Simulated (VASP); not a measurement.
Write the native input for VASP 6.6.1 that does the following.

```yaml
Task: single point
Functional: PBE
Dispersion: D3(BJ)
Potentials_or_basis: VASP PAW PBE potentials, release 64 (Si, O)
Cutoff: 600 eV
k_mesh: 8 × 8 × 8
Occupations: fermi-dirac, width 0.05 eV
Spin: no spin polarisation
Dipole_correction: no
Further_INCAR_settings: ALGO = Normal; EDIFF = 1e-06; NBANDS = 25
```

The structure of SiO2 lies in POSCAR:

```
SiO2
1.0
   -2.4498008316      2.4498008316      3.6678377029
    2.4498008316     -2.4498008316      3.6678377029
    2.4498008316      2.4498008316     -3.6678377029
Si O
2 4
Direct
    0.7500000000      0.2500000000      0.5000000000
    0.0000000000      0.0000000000      0.0000000000
    0.8750000000      0.0128367903      0.6378367903
    0.7628367903      0.1250000000      0.1378367903
    0.9871632097      0.6250000000      0.8621632097
    0.3750000000      0.2371632097      0.3621632097
```

These files were run (other wordings do the same):

INCAR

```
  PREC = Accurate
  ENCUT = 600
  EDIFF = 1E-6
  ISMEAR = -1
  SIGMA = 0.05
  LREAL = F
  LASPH = T
  NELM = 120
  ALGO = Normal
  ISIF = 2
  LWAVE = F
  LCHARG = F
  GGA = PE
  IVDW = 12
  NBANDS = 25
  GGA_COMPAT = F
```

KPOINTS

```
Automatic mesh
0
Gamma
  8 8 8
```

Potentials or basis: VASP PAW PBE potentials, release 64 (Si, O).

Run with:

```sh
$ cat potpaw_PBE.64/Si/POTCAR potpaw_PBE.64/O/POTCAR > POTCAR
$ mpirun -np 1 vasp_std > vasp.out
```

It gave:

```json
{
 "Pressure": "-0.1 GPa",
 "Largest force": "0.005 eV/Å",
 "Band gap on the k mesh": "5.92 eV",
 "Dispersion energy per atom": "-0.118 eV"
}
```

Run time: 3.1 min on 1 thread of Oxide Virtual Turin-like Processor, with other jobs on the host, peak memory 0.28 GiB.
